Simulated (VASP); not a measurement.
# BPWS2 (an interface model) (r_r1.s) in VASP: single point with r2SCAN+rVV10

Aim: the single point of BPWS2 (an interface model) (r_r1.s) with r2SCAN+rVV10.

Program: VASP 6.6.1. These are calculated values, not measurements. Logs are shortened: lines on timing, memory, paths and dates and some standing lists are left out, and cuts for length are marked.

### Step 1. The cell of the first run

The cell holds layers of an interface, 5 atoms: a = 3.186 Å, b = 3.186 Å, c = 21.340 Å, α = 90.00°, β = 90.00°, γ = 120.00°.

### Step 2. Single point, r2SCAN+rVV10

Contents of POSCAR:

```
BPWS2
1.0
    3.1860458675      0.0000000000      0.0000000000
   -1.5930229338      2.7591966589      0.0000000000
    0.0000000000      0.0000000000     21.3400000000
S W B P
2 1 1 1
Direct
    0.6666666667      0.3333333333      0.3488088758
    0.6666666667      0.3333333333      0.4948197224
    0.3333333333      0.6666666667      0.4217877355
    0.0000000000      0.0000000000      0.6534401915
    0.3333333333      0.6666666667      0.6533084233
```

Contents of INCAR.step1:

```
SYSTEM = BPWS2
  PREC = Accurate
  ENCUT = 460
  ISMEAR = 0
  SIGMA = 0.04
  LREAL = .False.
  LASPH = .True.
  NELM = 120
  LDIPOL = .True.
  IDIPOL = 3
  DIPOL = 0.5 0.5 0.514
  NBANDS = 25
  GGA = PE
  ALGO = Normal
  EDIFF = 1E-5
  LWAVE = .True.
  LCHARG = .False.
  GGA_COMPAT = .False.
  NELMDL = -8
```

Contents of INCAR.step2:

```
SYSTEM = BPWS2
  PREC = Accurate
  ENCUT = 460
  EDIFF = 1E-6
  ISMEAR = 0
  SIGMA = 0.04
  LREAL = .False.
  LASPH = .True.
  NELM = 120
  ALGO = Normal
  ISIF = 2
  LWAVE = .False.
  LCHARG = .False.
  LDIPOL = .True.
  IDIPOL = 3
  DIPOL = 0.5 0.5 0.514
  METAGGA = R2SCAN
  LMIXTAU = .True.
  LUSE_VDW = .True.
  IVDW_NL = 2
  BPARAM = 11.95
  CPARAM = 0.0093
  NBANDS = 25
  ISTART = 1
  GGA_COMPAT = .False.
```

Contents of KPOINTS:

```
regular mesh
0
Gamma
  12 12 1
  0 0 0
```

Potentials or basis: VASP PAW PBE potentials, release 64 (S, W_sv, B, P).

Started as:

```sh
$ cat potpaw_PBE.64/S/POTCAR potpaw_PBE.64/W_sv/POTCAR potpaw_PBE.64/B/POTCAR potpaw_PBE.64/P/POTCAR > POTCAR
$ cp INCAR.step1 INCAR
$ mpirun -np 1 vasp_std > vasp.out
$ cp INCAR.step2 INCAR
$ mpirun -np 1 vasp_std > vasp.out
```

OUTCAR:

```text
SYSTEM = BPWS2
   PREC = Accurate
   ENCUT = 460
   EDIFF = 1E-6
   ISMEAR = 0
   LREAL = .False.
   LASPH = .True.
   NELM = 120
   ISIF = 2
   METAGGA = R2SCAN
   IVDW_NL = 2
   BPARAM = 11.95
   ISTART = 1

 ion  position               nearest neighbor table
   1  0.667  0.333  0.349-   3 2.41   3 2.41   3 2.41
   2  0.667  0.333  0.495-   3 2.41   3 2.41   3 2.41
   3  0.333  0.667  0.422-   1 2.41   1 2.41   1 2.41   2 2.41   2 2.41   2 2.41
   4  0.000  0.000  0.653-   5 1.84   5 1.84   5 1.84
   5  0.333  0.667  0.653-   4 1.84   4 1.84   4 1.84

  LATTYP: Found a hexagonal cell.
 ALAT       =     3.1860458675
 C/A-ratio  =     6.6979575585

  Lattice vectors:

 A1 = (   3.1860458675,   0.0000000000,   0.0000000000)
 A2 = (  -1.5930229338,   2.7591966589,   0.0000000000)
 A3 = (   0.0000000000,   0.0000000000,  21.3400000000)

Analysis of symmetry for initial positions (statically):
=====================================================================
 Subroutine PRICEL returns:
 Original cell was already a primitive cell.

 Routine SETGRP: Setting up the symmetry group for a
 hexagonal supercell.

 Subroutine GETGRP returns: Found  6 space group operations
 (whereof  6 operations were pure point group operations)
 out of a pool of 24 trial point group operations.

The static configuration has the point symmetry C_3v.

Analysis of symmetry for dynamics (positions and initial velocities):
=====================================================================
 Subroutine PRICEL returns:
 Original cell was already a primitive cell.

 Routine SETGRP: Setting up the symmetry group for a
 hexagonal supercell.

 Subroutine GETGRP returns: Found  6 space group operations
 (whereof  6 operations were pure point group operations)
 out of a pool of 24 trial point group operations.

The dynamic configuration has the point symmetry C_3v.

 Subroutine INISYM returns: Found  6 space group operations
 (whereof  6 operations are pure point group operations),
 and found     1 'primitive' translations

----------------------------------------------------------------------------------------

                                     Primitive cell

  volume of cell :     187.5984

  direct lattice vectors                    reciprocal lattice vectors
     3.186045867  0.000000000  0.000000000     0.313868677  0.181212165  0.000000000
    -1.593022934  2.759196659  0.000000000     0.000000000  0.362424330  0.000000000
     0.000000000  0.000000000 21.340000000     0.000000000  0.000000000  0.046860356

  length of vectors
     3.186045867  3.186045868 21.340000000     0.362424330  0.362424330  0.046860356

  position of ions in fractional coordinates (direct lattice)
     0.666666667  0.333333333  0.348808876
     0.666666667  0.333333333  0.494819722
     0.333333333  0.666666667  0.421787735
     0.000000000  0.000000000  0.653440192
     0.333333333  0.666666667  0.653308423

  ion indices of the primitive-cell ions
   primitive index   ion index
                 1           1
                 2           2
                 3           3
                 4           4
                 5           5

----------------------------------------------------------------------------------------

 KPOINTS: regular mesh

Automatic generation of k-mesh.
 Grid dimensions read from file:
 generate k-points for:   12   12    1

 Generating k-lattice:

  Cartesian coordinates                     Fractional coordinates (reciprocal lattice)
     0.026155723  0.015101014  0.000000000     0.083333333  0.000000000  0.000000000
     0.000000000  0.030202027  0.000000000     0.000000000  0.083333333  0.000000000
     0.000000000  0.000000000  0.046860356     0.000000000  0.000000000  1.000000000

  Length of vectors
     0.030202027  0.030202027  0.046860356

  Shift w.r.t. Gamma in fractional coordinates (k-lattice)
     0.000000000  0.000000000  0.000000000

 Subroutine IBZKPT returns following result:
 ===========================================

 Found     19 irreducible k-points:

 Following reciprocal coordinates:
            Coordinates               Weight
  0.000000  0.000000  0.000000      1.000000
  0.083333  0.000000  0.000000      6.000000
  0.166667 -0.000000  0.000000      6.000000
  0.250000  0.000000  0.000000      6.000000
  0.333333  0.000000  0.000000      6.000000
  0.416667 -0.000000  0.000000      6.000000
[... 11 lines left out ...]
  0.333333  0.250000  0.000000     12.000000
  0.333333  0.333333  0.000000      2.000000
   k-points           NKPTS =     19   k-points in BZ     NKDIM =     19   number of bands    NBANDS=     25
   number of dos      NEDOS =    301   number of ions     NIONS =      5
   total plane-waves  NPLWV =  86400
   dimension x,y,z NGX =    24 NGY =   24 NGZ =  150
   dimension x,y,z NGXF=    48 NGYF=   48 NGZF=  300
   ions per type =               2   1   1   1
   NGX,Y,Z   is equivalent  to a cutoff of  12.52, 12.52, 11.69 a.u.
   NGXF,Y,Z  is equivalent  to a cutoff of  25.05, 25.05, 23.37 a.u.
 SYSTEM =  BPWS2
   PREC   = accura    normal or accurate (medium, high low for compatibility)
   ISTART =      1    job   : 0-new  1-cont  2-samecut
   ICHARG =      0    charge: 1-file 2-atom 10-const
   ISPIN  =      1    spin polarized calculation?
   LNONCOLLINEAR =      F non collinear calculations
   LSORBIT =      F    spin-orbit coupling
   LASPH  =      T    aspherical Exc in radial PAW
   ENCUT  =  460.0 eV  33.81 Ry    5.81 a.u.   5.57  5.57 37.32*2*pi/ulx,y,z
   NELM   =    120;   NELMIN=  2; NELMDL=  0     # of ELM steps
   EDIFF  = 0.1E-05   stopping-criterion for ELM
   LREAL  =      F    real-space projection
   EDIFFG = 0.1E-04   stopping-criterion for IOM
   NSW    =      0    number of steps for IOM
   IBRION =     -1    ionic relax: 0-MD 1-quasi-New 2-CG
   NFREE  =      0    steps in history (QN), initial steepest desc. (CG)
   ISIF   =      2    stress and relaxation
   ISYM   =      2    0-nonsym 1-usesym 2-fastsym
   POTIM  = 0.5000    time-step for ionic-motion
   TEBEG  =    0.0;   TEEND  =   0.0 temperature during run
   PSTRESS=    0.0 pullay stress
   NELECT =      34.0000    total number of electrons
   NUPDOWN=      -1.0000    fix difference up-down
   EMIN   =  10.00;   EMAX   =-10.00  energy-range for DOS
   EFERMI =   0.00;   METHOD = LEGACY
   ISMEAR =     0;   SIGMA  =   0.04  broadening in eV -4-tet -1-fermi 0-gaus
   EFERMI_NEDOS =   21; number of points for ismear=-14 and -15
   IALGO  =     38    algorithm
   IMIX   =      4    mixing-type and parameters
     AMIX     =   0.40;   BMIX     =  1.00
     AMIX_MAG =   1.60;   BMIX_MAG =  1.00
  volume/ion in A,a.u.               =      37.52       253.20
  Fermi-wavevector in a.u.,A,eV,Ry     =   0.926456  1.750748 11.678161  0.858321
  Thomas-Fermi vector in A             =   2.052420
   LORBIT       =      0    0 simple, 1 ext, 2 COOP (PROOUT), +10 PAW based schemes
   METAGGA = R2SCAN    functional components
   LHFCALC =     F    Hartree Fock is set to
   AEXX    =    0.0000 exact exchange contribution
   IVDW_NL    =     2    kernel type
   BPARAM     =11.9500
   IVDW    =     0    specifies the selected vdW correction
   LEPSILON=     F    determine dielectric tensor
   LRPA    =     F    only Hartree local field effects (RPA)
 non-spin polarized calculation
 Gauss-broadening in eV      SIGMA  =   0.04
  energy-cutoff  :      460.00
  volume of cell :      187.60
 maximum number of plane-waves:      4255
 NGX is ok and might be reduce to    24
   NGX = 11   NGY = 11   NGZ = 75

 number of electron      34.0000000 magnetization

 dipolmoment           0.000000      0.000000     -0.006711 electrons x Angstroem

 Free energy of the ion-electron system (eV)
  ---------------------------------------------------
  ext. energy  EPLUGINS =         0.00000000
  ---------------------------------------------------
  free energy    TOTEN  =       -85.77899084 eV

  energy without entropy =      -85.77899084  energy(sigma->0) =      -85.77899084

 E-fermi :  -0.0616     XC(G=0):  -5.3576

 val. band max:       -0.2613158967   @ k =   0.3333   0.3333   0.0000
 cond. band min:       0.7617739775   @ k =   0.3333   0.3333   0.0000
 fundamental gap:      1.0230898741
 Fermi energy:        -0.0615956858

 k-point     1 :       0.0000    0.0000    0.0000
  band No.  band energies     occupation
      1     -76.7154      2.00000
      2     -40.3006      2.00000
      3     -40.1519      2.00000
      4     -40.1519      2.00000
      5     -16.2496      2.00000
      6     -14.8116      2.00000
[... 17 lines left out ...]
     24       4.8218      0.00000
     25       4.9446      0.00000

 k-point     2 :       0.0833    0.0000    0.0000
  band No.  band energies     occupation
      1     -76.7141      2.00000
      2     -40.2962      2.00000
      3     -40.1761      2.00000
      4     -40.1575      2.00000
      5     -16.1309      2.00000
      6     -14.7046      2.00000
[... 17 lines left out ...]
     24       5.2173      0.00000
     25       5.2854      0.00000

 k-point     3 :       0.1667   -0.0000    0.0000
  band No.  band energies     occupation
      1     -76.7107      2.00000
      2     -40.2840      2.00000
      3     -40.2418      2.00000
      4     -40.1728      2.00000
      5     -15.7932      2.00000
      6     -14.4275      2.00000
[... 17 lines left out ...]
     24       5.6578      0.00000
     25       6.2682      0.00000

 k-point     4 :       0.2500    0.0000    0.0000
  band No.  band energies     occupation
      1     -76.7060      2.00000
      2     -40.3303      2.00000
      3     -40.2673      2.00000
      4     -40.1935      2.00000
      5     -15.2923      2.00000
      6     -14.1868      2.00000
[... 17 lines left out ...]
     24       5.6169      0.00000
     25       6.2787      0.00000

 k-point     5 :       0.3333    0.0000    0.0000
  band No.  band energies     occupation
      1     -76.7013      2.00000
      2     -40.4176      2.00000
      3     -40.2506      2.00000
      4     -40.2142      2.00000
      5     -14.7273      2.00000
      6     -13.9839      2.00000
[... 17 lines left out ...]
     24       6.3233      0.00000
     25       6.6021      0.00000

 k-point     6 :       0.4167   -0.0000    0.0000
  band No.  band energies     occupation
      1     -76.6978      2.00000
      2     -40.4806      2.00000
      3     -40.2383      2.00000
      4     -40.2293      2.00000
      5     -14.2531      2.00000
      6     -13.8272      2.00000
[... 17 lines left out ...]
     24       5.3945      0.00000
     25       7.1813      0.00000
[... 253 lines left out ...]
 k-point    16 :       0.4167    0.1667    0.0000
  band No.  band energies     occupation
      1     -76.6955      2.00000
      2     -40.4749      2.00000
      3     -40.2900      2.00000
      4     -40.2300      2.00000
      5     -13.9156      2.00000
      6     -13.6904      2.00000
[... 17 lines left out ...]
     24       5.3926      0.00000
     25       7.5628      0.00000

 k-point    17 :       0.2500    0.2500    0.0000
  band No.  band energies     occupation
      1     -76.6966      2.00000
      2     -40.4389      2.00000
      3     -40.3018      2.00000
      4     -40.2339      2.00000
      5     -14.0916      2.00000
      6     -13.7419      2.00000
[... 17 lines left out ...]
     24       6.7601      0.00000
     25       7.3869      0.00000

 k-point    18 :       0.3333    0.2500    0.0000
  band No.  band energies     occupation
      1     -76.6948      2.00000
      2     -40.4431      2.00000
      3     -40.3372      2.00000
      4     -40.2278      2.00000
      5     -13.8314      2.00000
      6     -13.6436      2.00000
[... 17 lines left out ...]
     24       6.7335      0.00000
     25       6.9926      0.00000

 k-point    19 :       0.3333    0.3333    0.0000
  band No.  band energies     occupation
      1     -76.6942      2.00000
      2     -40.4152      2.00000
      3     -40.3798      2.00000
      4     -40.2255      2.00000
      5     -13.7369      2.00000
      6     -13.6020      2.00000
[... 17 lines left out ...]
     24       6.6628      0.00000
     25       6.7277      0.00000

------------------------ aborting loop because EDIFF is reached ----------------------------------------

 vacuum level on the upper side and lower side of the slab       (xc-potential included)        -0.002         0.137

  FORCE on cell =-STRESS in cart. coord.  units (eV):
  Direction    XX          YY          ZZ          XY          YZ          ZX
  --------------------------------------------------------------------------------------
  -------------------------------------------------------------------------------------
  Total        0.0376631      0.0376631      0.0490403     -0.0000000      0.0000000     -0.0000000
  in kB        0.3216602      0.3216602      0.4188271     -0.0000000      0.0000000     -0.0000000
  external PRESSURE =       0.3540492 kB  Pullay stress =       0.0000000 kB

 VOLUME and BASIS-vectors are now :
 -----------------------------------------------------------------------------
  energy-cutoff  :      460.00
  volume of cell :      187.60
      direct lattice vectors                 reciprocal lattice vectors
     3.186045867  0.000000000  0.000000000     0.313868677  0.181212165  0.000000000
    -1.593022934  2.759196659  0.000000000     0.000000000  0.362424330  0.000000000
     0.000000000  0.000000000 21.340000000     0.000000000  0.000000000  0.046860356

 POSITION                                       TOTAL-FORCE (eV/Angst)
 -----------------------------------------------------------------------------------
      1.59302      0.91973      7.44358         0.000000     -0.000000     -0.029161
      1.59302      0.91973     10.55945        -0.000000      0.000000      0.032834
     -0.00000      1.83946      9.00095         0.000000      0.000000     -0.003699
      0.00000      0.00000     13.94441        -0.000000     -0.000000      0.002459
     -0.00000      1.83946     13.94160         0.000000     -0.000000     -0.002432
 -----------------------------------------------------------------------------------
    total drift:                                0.000000      0.000000      0.000226

  FREE ENERGIE OF THE ION-ELECTRON SYSTEM (eV)
  ---------------------------------------------------
  free  energy   TOTEN  =       -85.7789908358 eV

  energy  without entropy=      -85.7789908358  energy(sigma->0) =      -85.77899084

 vacuum level on the upper side and lower side of the slab         5.102         5.241
```

Run time: 4.9 min. Hardware: 1 thread of Intel Xeon 6975P-C (Granite Rapids), shared host; peak memory 0.66 GiB.

Results:

| Item | Value |
| --- | --- |
| Free energy | -85.7790 eV |
| Largest force | 0.033 eV/Å |
| Band gap on the k mesh | 1.02 eV, direct |

Forces in eV/Å, atoms in the order of the input:
```
S    0.000  0.000 -0.029
S    0.000  0.000  0.033
W    0.000  0.000 -0.004
B    0.000  0.000  0.002
P    0.000  0.000 -0.002
```

Caveat: the PAW data sets were made with another functional, which shifts forces and pressure a little; spin-orbit coupling is left out, which moves the levels of the heavy elements.
